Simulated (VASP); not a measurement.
A run of VASP 6.6.1:

INCAR

```
ALGO = Normal
EDIFF = 1E-7
ENCUT = 520
GGA = PS
ISIF = 2
ISMEAR = 0
LASPH = True
LCHARG = False
LREAL = False
LWAVE = False
NBANDS = 15
NELM = 100
PREC = Accurate
SIGMA = 0.05
```

The input KPOINTS:

```
k-points
0
Gamma
  8 8 8
```

The input POSCAR:

```
RaS
1.0
    4.0910480872      0.0000000000      0.0000000000
    0.0000000000      4.0910480872      0.0000000000
    0.0000000000      0.0000000000      4.0910480872
Ra S
1 1
Direct
    0.0000000000      0.0000000000      0.0000000000
    0.5000000000      0.5000000000      0.5000000000
```

Potentials or basis: VASP PAW PBE potentials, release 64 (Ra_sv, S).

Run with:

```console
$ cat potpaw_PBE.64/Ra_sv/POTCAR potpaw_PBE.64/S/POTCAR > POTCAR
$ mpirun -np 1 vasp_std > vasp.out
```

Hardware: 1 thread of AMD EPYC 9R45 96-Core Processor (Zen 5), on a shared host.

Task: Estimate the wall time of this run.

Result: Wall time 18 s on 1 thread of AMD EPYC 9R45 96-Core Processor (Zen 5), on a shared host, peak memory 0.17 GiB. Counts: scf iterations 14, k points 35.
